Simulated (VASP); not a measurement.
# Y2Si2F: single point with PBE

The system is Y2Si2F.

```xyz
5
Lattice="3.6586 0.0000 0.0000 0.0000 3.6586 0.0000 0.0000 0.0000 7.8689" Properties=species:S:1:pos:R:3 pbc="T T T"
Y     1.8293    1.8293    1.8079
Y     1.8293    1.8293    6.0610
Si    0.0000    1.8293    3.9344
Si    1.8293    0.0000    3.9344
F     0.0000    0.0000    0.0000
```

The cell was generated, and may not be a known phase.

| Quantity | Value |
| --- | --- |
| Program | VASP 6.6.1 |
| Task | single point |
| Functional | PBE |
| Potentials or basis | VASP PAW PBE potentials, release 64 (Y_sv, Si, F) |
| Cutoff | 520 eV |
| k mesh | 6 × 6 × 2 |
| Occupations | gaussian, width 0.1 eV |
| Spin | collinear spin |
| Starting moments | [0.0, 0.0, 0.0, 0.0, 1.0] μB |

```json
{
 "Pressure": "-0.2 GPa",
 "Largest force": "0.013 eV/Å",
 "Net moment": "0.00 μB per cell",
 "Valence electrons inside the program's atomic spheres": "Y 9.58; Si 1.68; F 6.00"
}
```

Forces in eV/Å, atoms in the order of the input:
```
Y    0.000  0.000 -0.013
Y    0.000  0.000  0.013
Si   0.000  0.000  0.000
Si   0.000  0.000  0.000
F    0.000  0.000  0.000
```

Stress tensor (GPa, compression positive):
```
-0.30  0.00  0.00
 0.00 -0.30  0.00
 0.00  0.00 -0.06
```

Levels at points of the mesh, in eV from the Fermi level:
Spin up:
| k point | band 14 | band 15 | band 16 | band 17 | band 18 | band 19 | band 20 | band 21 | band 22 | band 23 |
| --- | --- | --- | --- | --- | --- | --- | --- | --- | --- | --- |
| (0.00, 0.00, 0.00) | -3.79 | -2.73 | -2.38 | -2.38 | -1.78 | -0.98 | -0.70 | 1.41 | 2.05 | 2.31 |
| (0.50, 0.00, 0.00) | -5.42 | -2.41 | -2.29 | -0.90 | -0.77 | 0.23 | 0.51 | 1.28 | 1.85 | 2.28 |
| (0.50, 0.50, 0.00) | -5.66 | -5.59 | -5.11 | -1.43 | -1.43 | -0.20 | 1.06 | 1.63 | 2.35 | 2.35 |
| (0.00, 0.00, 0.50) | -4.52 | -2.68 | -2.36 | -2.36 | -1.15 | -0.98 | -0.17 | 0.78 | 1.95 | 1.95 |
| (0.50, 0.00, 0.50) | -5.42 | -2.49 | -2.20 | -0.88 | -0.68 | 0.20 | 0.62 | 0.81 | 2.01 | 2.11 |
| (0.50, 0.50, 0.50) | -5.79 | -5.47 | -4.90 | -1.48 | -1.48 | -0.74 | 0.25 | 1.74 | 2.84 | 2.84 |
Spin down:
```
           k point  band 16  band 17  band 18  band 19  band 20  band 21
(0.00, 0.00, 0.00)    -2.38    -2.38    -1.78    -0.98    -0.70     1.41
(0.50, 0.00, 0.00)    -2.29    -0.90    -0.77     0.23     0.51     1.28
(0.50, 0.50, 0.00)    -5.11    -1.43    -1.43    -0.20     1.06     1.63
(0.00, 0.00, 0.50)    -2.36    -2.36    -1.15    -0.98    -0.17     0.78
(0.50, 0.00, 0.50)    -2.20    -0.88    -0.68     0.20     0.62     0.81
(0.50, 0.50, 0.50)    -4.90    -1.48    -1.48    -0.74     0.25     1.74
```

Wall time 2.1 min on 1 thread of AMD EPYC 7R13 Processor (Zen 3), with other jobs on the host, peak memory 0.28 GiB.

Caveat: the k points lie up to 0.40 Å⁻¹ apart.
